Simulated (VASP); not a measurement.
# AlAs (F-43m) in VASP: further runs

AlAs is run at these levels: r2SCAN, RPBE; tasks: single point.

Everything below comes from runs of VASP 6.6.1. Logs are shortened: lines on timing, memory, paths and dates and some standing lists are left out, and cuts for length are marked.

### 1 The cell of the first run

It takes space group F-43m (No. 216, cubic). Conventional cell: a = 5.735 Å, b = 5.735 Å, c = 5.735 Å, α = 90.00°, β = 90.00°, γ = 90.00°. Within 3.3 Å of As (site symmetry -43m) lie 4 Al at 2.48 Å. Within 3.3 Å of Al (site symmetry -43m) lie 4 As at 2.48 Å.

### 2 Single point, r2SCAN

File POSCAR:

```
AlAs
1.0
    0.0000000000      2.8676463766      2.8676463766
    2.8676463766      0.0000000000      2.8676463766
    2.8676463766      2.8676463766      0.0000000000
As Al
1 1
Direct
    0.7500000000      0.7500000000      0.7500000000
    0.0000000000      0.0000000000      0.0000000000
```

File INCAR.step1:

```
SYSTEM = AlAs
ALGO = Normal ; EDIFF = 1E-5
ENCUT = 550 ; GGA = PE
GGA_COMPAT = .False. ; ISMEAR = -1
LASPH = .True. ; LCHARG = .False.
LREAL = .False. ; LWAVE = .True.
NBANDS = 11 ; NELM = 120
PREC = Accurate ; SIGMA = 0.05
```

File INCAR.step2:

```
SYSTEM = AlAs
ALGO = Normal ; EDIFF = 1E-6
ENCUT = 550 ; GGA_COMPAT = .False.
ISIF = 2 ; ISMEAR = -1
ISTART = 1 ; LASPH = .True.
LCHARG = .False. ; LMIXTAU = .True.
LREAL = .False. ; LWAVE = .False.
METAGGA = R2SCAN ; NBANDS = 11
NELM = 120 ; PREC = Accurate
SIGMA = 0.05
```

File KPOINTS:

```
k-points
0
Gamma
  8 8 8
  0 0 0
```

Potentials or basis: VASP PAW PBE potentials, release 64 (As, Al).

On the command line:

```
cat potpaw_PBE.64/As/POTCAR potpaw_PBE.64/Al/POTCAR > POTCAR
cp INCAR.step1 INCAR
mpirun -np 1 vasp_std > vasp.out
cp INCAR.step2 INCAR
mpirun -np 1 vasp_std > vasp.out
```

OUTCAR:

```text
SYSTEM = AlAs
   EDIFF = 1E-6
   ENCUT = 550
   ISIF = 2
   ISMEAR = -1
   ISTART = 1
   LASPH = .True.
   LREAL = .False.
   METAGGA = R2SCAN
   NELM = 120
   PREC = Accurate

 ion  position               nearest neighbor table
   1  0.750  0.750  0.750-   2 2.48   2 2.48   2 2.48   2 2.48
   2  0.000  0.000  0.000-   1 2.48   1 2.48   1 2.48   1 2.48

  LATTYP: Found a face centered cubic cell.
 ALAT       =     5.7352927532

  Lattice vectors:

 A1 = (   0.0000000000,   2.8676463766,   2.8676463766)
 A2 = (   2.8676463766,   0.0000000000,   2.8676463766)
 A3 = (   2.8676463766,   2.8676463766,   0.0000000000)

Analysis of symmetry for initial positions (statically):
=====================================================================
 Subroutine PRICEL returns:
 Original cell was already a primitive cell.

 Routine SETGRP: Setting up the symmetry group for a
 face centered cubic supercell.

 Subroutine GETGRP returns: Found 24 space group operations
 (whereof 24 operations were pure point group operations)
 out of a pool of 48 trial point group operations.

The static configuration has the point symmetry T_d .

Analysis of symmetry for dynamics (positions and initial velocities):
=====================================================================
 Subroutine PRICEL returns:
 Original cell was already a primitive cell.

 Routine SETGRP: Setting up the symmetry group for a
 face centered cubic supercell.

 Subroutine GETGRP returns: Found 24 space group operations
 (whereof 24 operations were pure point group operations)
 out of a pool of 48 trial point group operations.

The dynamic configuration has the point symmetry T_d .

 Subroutine INISYM returns: Found 24 space group operations
 (whereof 24 operations are pure point group operations),
 and found     1 'primitive' translations

----------------------------------------------------------------------------------------

                                     Primitive cell

  volume of cell :      47.1636

  direct lattice vectors                    reciprocal lattice vectors
     0.000000000  2.867646377  2.867646377    -0.174359016  0.174359016  0.174359016
     2.867646377  0.000000000  2.867646377     0.174359016 -0.174359016  0.174359016
     2.867646377  2.867646377  0.000000000     0.174359016  0.174359016 -0.174359016

  length of vectors
     4.055464398  4.055464398  4.055464398     0.301998674  0.301998674  0.301998674

  position of ions in fractional coordinates (direct lattice)
     0.750000000  0.750000000  0.750000000
     0.000000000  0.000000000  0.000000000

  ion indices of the primitive-cell ions
   primitive index   ion index
                 1           1
                 2           2

----------------------------------------------------------------------------------------

 KPOINTS: k-points

Automatic generation of k-mesh.
 Grid dimensions read from file:
 generate k-points for:    8    8    8

 Generating k-lattice:

  Cartesian coordinates                     Fractional coordinates (reciprocal lattice)
    -0.021794877  0.021794877  0.021794877     0.125000000  0.000000000  0.000000000
     0.021794877 -0.021794877  0.021794877     0.000000000  0.125000000  0.000000000
     0.021794877  0.021794877 -0.021794877     0.000000000  0.000000000  0.125000000

  Length of vectors
     0.037749834  0.037749834  0.037749834

  Shift w.r.t. Gamma in fractional coordinates (k-lattice)
     0.000000000  0.000000000  0.000000000

 Subroutine IBZKPT returns following result:
 ===========================================

 Found     29 irreducible k-points:

 Following reciprocal coordinates:
            Coordinates               Weight
  0.000000  0.000000  0.000000      1.000000
  0.125000  0.000000  0.000000      8.000000
  0.250000  0.000000  0.000000      8.000000
  0.375000  0.000000  0.000000      8.000000
  0.500000  0.000000  0.000000      4.000000
  0.125000  0.125000  0.000000      6.000000
[... 16 lines left out ...]
  0.500000  0.250000  0.125000     48.000000
 -0.375000  0.250000  0.125000     24.000000
 [... further k-points ...]
   k-points           NKPTS =     29   k-points in BZ     NKDIM =     29   number of bands    NBANDS=     11
   number of dos      NEDOS =    301   number of ions     NIONS =      2
   total plane-waves  NPLWV =  32768
   dimension x,y,z NGX =    32 NGY =   32 NGZ =   32
   dimension x,y,z NGXF=    64 NGYF=   64 NGZF=   64
   ions per type =               1   1
   NGX,Y,Z   is equivalent  to a cutoff of  13.12, 13.12, 13.12 a.u.
   NGXF,Y,Z  is equivalent  to a cutoff of  26.24, 26.24, 26.24 a.u.
 SYSTEM =  AlAs
   PREC   = accura    normal or accurate (medium, high low for compatibility)
   ISTART =      1    job   : 0-new  1-cont  2-samecut
   ICHARG =      0    charge: 1-file 2-atom 10-const
   ISPIN  =      1    spin polarized calculation?
   LNONCOLLINEAR =      F non collinear calculations
   LSORBIT =      F    spin-orbit coupling
[... 54 lines left out ...]
 fundamental gap:      1.8496475044
 Fermi energy:         4.2841507977

 k-point     1 :       0.0000    0.0000    0.0000
  band No.  band energies     occupation
      1      -8.7610      2.00000
      2       3.3385      2.00000
      3       3.3385      2.00000
      4       3.3385      2.00000
      5       5.7106      0.00000
      6       7.9748      0.00000
      7       7.9748      0.00000
      8       7.9748      0.00000
      9      12.7820      0.00000
     10      12.7820      0.00000
     11      12.8458      0.00000

 k-point     2 :       0.1250    0.0000    0.0000
  band No.  band energies     occupation
      1      -8.6087      2.00000
      2       1.9567      2.00000
      3       3.1806      2.00000
      4       3.1806      2.00000
      5       6.4423      0.00000
      6       8.2582      0.00000
      7       8.2582      0.00000
      8       8.3780      0.00000
      9      12.2145      0.00000
     10      12.2145      0.00000
     11      13.5625      0.00000

 k-point     3 :       0.2500    0.0000    0.0000
  band No.  band energies     occupation
      1      -8.1878      2.00000
      2      -0.0044      2.00000
      3       2.8646      2.00000
      4       2.8646      2.00000
      5       6.2952      0.00000
      6       8.6151      0.00000
      7       8.6151      0.00000
      8      10.1559      0.00000
      9      12.1249      0.00000
     10      12.1249      0.00000
     11      13.3711      0.00000

 k-point     4 :       0.3750    0.0000    0.0000
  band No.  band energies     occupation
      1      -7.6491      2.00000
      2      -1.5543      2.00000
      3       2.6089      2.00000
      4       2.6089      2.00000
      5       5.9565      0.00000
      6       8.5197      0.00000
      7       8.5197      0.00000
      8      11.5479      0.00000
      9      13.4472      0.00000
     10      13.4472      0.00000
     11      13.6254      0.00000

 k-point     5 :       0.5000    0.0000    0.0000
  band No.  band energies     occupation
      1      -7.3655      2.00000
      2      -2.1850      2.00000
      3       2.5153      2.00000
      4       2.5153      2.00000
      5       5.8271      0.00000
      6       8.4084      0.00000
      7       8.4084      0.00000
      8      11.6429      0.00000
      9      15.0662      0.00000
     10      15.5212      0.00000
     11      15.5212      0.00000
[... 211 lines left out ...]
 k-point    21 :       0.5000    0.5000    0.0000
  band No.  band energies     occupation
      1      -6.8250      2.00000
      2      -2.0665      2.00000
      3       1.1840      2.00000
      4       1.1840      2.00000
      5       5.1881      0.00000
      6       6.0115      0.00000
      7      14.1977      0.00000
      8      14.1977      0.00000
      9      15.5913      0.00000
     10      16.3622      0.00000
     11      16.3622      0.00000

 k-point    22 :       0.3750    0.2500    0.1250
  band No.  band energies     occupation
      1      -7.8365      2.00000
      2      -0.3961      2.00000
      3       1.4327      2.00000
      4       2.3807      2.00000
      5       7.3009      0.00000
      6       7.9429      0.00000
      7       9.0650      0.00000
      8      10.2523      0.00000
      9      11.9578      0.00000
     10      14.3081      0.00000
     11      15.9457      0.00000

 k-point    23 :       0.5000    0.2500    0.1250
  band No.  band energies     occupation
      1      -7.3535      2.00000
      2      -1.4097      2.00000
      3       0.8547      2.00000
      4       2.0065      2.00000
      5       7.3733      0.00000
      6       8.1857      0.00000
      7       9.5223      0.00000
      8      10.6165      0.00000
      9      13.1495      0.00000
     10      14.4517      0.00000
     11      16.1194      0.00000

 k-point    24 :      -0.3750    0.2500    0.1250
  band No.  band energies     occupation
      1      -7.1073      2.00000
      2      -1.8839      2.00000
      3       0.7043      2.00000
      4       1.8257      2.00000
      5       7.3523      0.00000
      6       7.9902      0.00000
      7      10.4022      0.00000
      8      11.3933      0.00000
      9      12.1965      0.00000
     10      14.9374      0.00000
     11      16.2364      0.00000

 [... further k-points ...]
[... 5 lines left out ...]
  --------------------------------------------------------------------------------------
  -------------------------------------------------------------------------------------
  Total       -0.6479089     -0.6479089     -0.6479089     -0.0000000      0.0000000     -0.0000000
  in kB      -22.0098849    -22.0098849    -22.0098849     -0.0000000      0.0000000     -0.0000000
  external PRESSURE =     -22.0098849 kB  Pullay stress =       0.0000000 kB

 VOLUME and BASIS-vectors are now :
 -----------------------------------------------------------------------------
  energy-cutoff  :      550.00
  volume of cell :       47.16
      direct lattice vectors                 reciprocal lattice vectors
     0.000000000  2.867646377  2.867646377    -0.174359016  0.174359016  0.174359016
     2.867646377  0.000000000  2.867646377     0.174359016 -0.174359016  0.174359016
     2.867646377  2.867646377  0.000000000     0.174359016  0.174359016 -0.174359016

 POSITION                                       TOTAL-FORCE (eV/Angst)
 -----------------------------------------------------------------------------------
      4.30147      4.30147      4.30147        -0.000000     -0.000000     -0.000000
      0.00000      0.00000      0.00000         0.000000      0.000000      0.000000
 -----------------------------------------------------------------------------------
    total drift:                               -0.000000     -0.000000     -0.000000

  FREE ENERGIE OF THE ION-ELECTRON SYSTEM (eV)
  ---------------------------------------------------
  free  energy   TOTEN  =       -22.6852923026 eV

  energy  without entropy=      -22.6852923023  energy(sigma->0) =      -22.68529230
```

Wall time 26 s (1 thread of Intel Xeon 6975P-C (Granite Rapids), shared host); peak memory 0.18 GiB.

Results:

```
Free energy            : -22.6853 eV
Pressure               : -2.2 GPa
Band gap on the k mesh : 1.85 eV, indirect (least direct gap 2.37 eV)
```

Caveat: the PAW data sets were made with another functional, which shifts forces and pressure a little. A k mesh can miss the band edges.

### 3 Single point, r2SCAN

This run uses another cell than the first one, of 24.04 Å³/atom, 1.019 times its volume.

File POSCAR:

```
AlAs
1.0
    0.0000000000      2.8859121326      2.8859121326
    2.8859121326      0.0000000000      2.8859121326
    2.8859121326      2.8859121326      0.0000000000
As Al
1 1
Direct
    0.7500000000      0.7500000000      0.7500000000
    0.0000000000      0.0000000000      0.0000000000
```

File INCAR.step1:

```
PREC = Accurate
ENCUT = 550
ISMEAR = -1
SIGMA = 0.05
LREAL = F
LASPH = T
NELM = 120
NBANDS = 11
GGA = PE
ALGO = Normal
EDIFF = 1E-5
LWAVE = T
LCHARG = F
GGA_COMPAT = F
```

File INCAR.step2:

```
PREC = Accurate
ENCUT = 550
EDIFF = 1E-6
ISMEAR = -1
SIGMA = 0.05
LREAL = F
LASPH = T
NELM = 120
ALGO = Normal
ISIF = 2
LWAVE = F
LCHARG = F
METAGGA = R2SCAN
LMIXTAU = T
NBANDS = 11
ISTART = 1
GGA_COMPAT = F
```

File KPOINTS:

```
regular mesh
0
Gamma
  8 8 8
```

Potentials or basis: VASP PAW PBE potentials, release 64 (As, Al).

On the command line:

```
cat potpaw_PBE.64/As/POTCAR potpaw_PBE.64/Al/POTCAR > POTCAR
cp INCAR.step1 INCAR
mpirun -np 1 vasp_std > vasp.out
cp INCAR.step2 INCAR
mpirun -np 1 vasp_std > vasp.out
```

Run time: 25 s. Hardware: 1 thread of Intel Xeon 6975P-C (Granite Rapids), shared host; peak memory 0.18 GiB.

It converged, with:

```
Free energy            : -22.6693 eV
Pressure               : -3.4 GPa
Band gap on the k mesh : 1.88 eV, indirect (least direct gap 2.21 eV)
```

Levels at points of the mesh, in eV from the valence-band top:
```
           k point  band 1  band 2  band 3  band 4  band 5  band 6  band 7  band 8
(0.00, 0.00, 0.00)  -12.00    0.00    0.00    0.00    2.21    4.60    4.60    4.60
(0.50, 0.00, 0.00)  -10.64   -5.44   -0.81   -0.81    2.41    5.05    5.05    8.25
(0.50, 0.50, 0.00)  -10.12   -5.34   -2.11   -2.11    1.88    2.67   10.70   10.70
```

Caveat: the PAW data sets were made with another functional, which shifts forces and pressure a little.

### 4 Single point, r2SCAN, collinear spin, ferromagnetic start

This run uses another cell than the first one, of 22.67 Å³/atom, 0.962 times its volume.

File POSCAR:

```
AlAs
1.0
    0.0000000000      2.8304000000      2.8304000000
    2.8304000000      0.0000000000      2.8304000000
    2.8304000000      2.8304000000      0.0000000000
As Al
1 1
Direct
    0.7500000000      0.7500000000      0.7500000000
    0.0000000000      0.0000000000      0.0000000000
```

File INCAR.step1:

```
SYSTEM = AlAs
ALGO = Normal
EDIFF = 1E-5
ENCUT = 550
GGA = PE
GGA_COMPAT = .False.
ISMEAR = 0
ISPIN = 2
LASPH = .True.
LCHARG = .False.
LREAL = .False.
LWAVE = .True.
MAGMOM = 0.5 0
NBANDS = 15
NELM = 200
PREC = Accurate
SIGMA = 0.1
```

File INCAR.step2:

```
SYSTEM = AlAs
ALGO = Normal
EDIFF = 1E-6
ENCUT = 550
GGA_COMPAT = .False.
ISIF = 2
ISMEAR = 0
ISPIN = 2
ISTART = 1
LASPH = .True.
LCHARG = .True.
LELF = .True.
LMIXTAU = .True.
LORBIT = 11
LREAL = .False.
LVHAR = .True.
LWAVE = .False.
MAGMOM = 0.5 0
METAGGA = R2SCAN
NBANDS = 15
NELM = 200
PREC = Accurate
SIGMA = 0.1
```

File KPOINTS:

```
k-points
0
Gamma
  8 8 8
  0 0 0
```

On the command line:

```
cat potpaw_PBE.64/As/POTCAR potpaw_PBE.64/Al/POTCAR > POTCAR
cp INCAR.step1 INCAR
mpirun -np 1 vasp_std > vasp.out
cp INCAR.step2 INCAR
mpirun -np 1 vasp_std > vasp.out
```

Wall time 2.6 min (1 thread of Intel Xeon 8259CL, shared host); peak memory 0.23 GiB.

The run converged. Its results:

- Free energy: -22.6947 eV
- Pressure: 0.7 GPa
- Band gap on the k mesh: 1.79 eV, indirect (least direct gap 2.71 eV)
- Net moment: 0.00 μB per cell
- Valence electrons inside the program's atomic spheres: As 2.95; Al 0.78

Levels at points of the mesh, in eV from the valence-band top:
Spin up:
```csv
k point,band 1,band 2,band 3,band 4,band 5,band 6,band 7,band 8
"(0.00, 0.00, 0.00)",-12.32,0.00,0.00,0.00,2.71,4.71,4.71,4.71
"(0.50, 0.00, 0.00)",-10.83,-5.70,-0.85,-0.85,2.65,5.10,5.10,8.40
"(0.50, 0.50, 0.00)",-10.25,-5.54,-2.24,-2.24,1.79,2.69,11.19,11.19
```
Spin down:
| k point | band 2 | band 3 | band 4 | band 5 | band 6 | band 7 |
| --- | --- | --- | --- | --- | --- | --- |
| (0.00, 0.00, 0.00) | 0.00 | 0.00 | 0.00 | 2.71 | 4.71 | 4.71 |
| (0.50, 0.00, 0.00) | -5.70 | -0.85 | -0.85 | 2.65 | 5.10 | 5.10 |
| (0.50, 0.50, 0.00) | -5.54 | -2.24 | -2.24 | 1.79 | 2.69 | 11.19 |

Caveat: the PAW data sets were made with another functional, which shifts forces and pressure a little. A k mesh can miss the band edges.

### 5 Single point, RPBE

This run uses another cell than the first one, of 22.67 Å³/atom, 0.962 times its volume.

File INCAR:

```
SYSTEM = AlAs
ALGO = Normal ; EDIFF = 1E-6
ENCUT = 500 ; GGA = RP
GGA_COMPAT = .False. ; ISIF = 2
ISMEAR = 0 ; LASPH = .True.
LCHARG = .True. ; LELF = .True.
LREAL = .False. ; LVHAR = .True.
LWAVE = .False. ; NBANDS = 11
NELM = 120 ; PREC = Accurate
SIGMA = 0.05
```

KPOINTS is that of step 4.

File POSCAR:

```
AlAs
1.0
    4.0027900700      0.0000000000      0.0000000000
    2.0013950350      3.4665178866      0.0000000000
    2.0013950350      1.1555059622      3.2682644063
As Al
1 1
Direct
    0.7500000000      0.7500000000      0.7500000000
    0.0000000000      0.0000000000      0.0000000000
```

On the command line:

```
cat potpaw_PBE.64/As/POTCAR potpaw_PBE.64/Al/POTCAR > POTCAR
mpirun -np 1 vasp_std > vasp.out
```

Run time: 15 s. Hardware: 1 thread of Intel Xeon Platinum 8559C (Emerald Rapids), shared host; peak memory 0.17 GiB.

It converged, with:

```
Free energy            : -8.7864 eV
Pressure               : 4.3 GPa
Band gap on the k mesh : 1.51 eV, indirect (least direct gap 2.19 eV)
```

Levels at points of the mesh, in eV from the valence-band top:
```
           k point  band 1  band 2  band 3  band 4  band 5  band 6  band 7  band 8
(0.00, 0.00, 0.00)  -11.83    0.00    0.00    0.00    2.19    4.32    4.32    4.32
(0.50, 0.00, 0.00)  -10.41   -5.54   -0.82   -0.82    2.24    4.71    4.71    7.88
(0.50, 0.50, 0.00)   -9.86   -5.40   -2.17   -2.17    1.51    2.37   10.40   10.40
```

Caveat: the PAW data sets were made with another functional, which shifts forces and pressure a little.

### 6 Summary

| level | spin | cell | cutoff (eV) | smearing | gap on the mesh (eV) | pressure (GPa) |
| --- | --- | --- | --- | --- | --- | --- |
| r2SCAN | off | a = 4.055 Å, angles 60.0°, 2 atoms | 550 | fermi-dirac 0.05 eV | 1.85 | -2.2 |
| r2SCAN | off | a = 4.081 Å, angles 60.0°, 2 atoms | 550 | fermi-dirac 0.05 eV | 1.88 | -3.4 |
| r2SCAN | collinear, ferromagnetic start | a = 4.003 Å, angles 60.0°, 2 atoms | 550 | gaussian 0.1 eV | 1.79 | 0.7 |
| RPBE | off | a = 4.003 Å, angles 60.0°, 2 atoms | 500 | gaussian 0.05 eV | 1.51 | 4.3 |

Alike in all rows: task single point; potentials or basis VASP PAW PBE potentials, release 64 (As, Al); k mesh 8 × 8 × 8.

Caveats: the PAW data sets were made with another functional, which shifts forces and pressure a little.

Absolute energies hang on the potentials; compare differences alone.
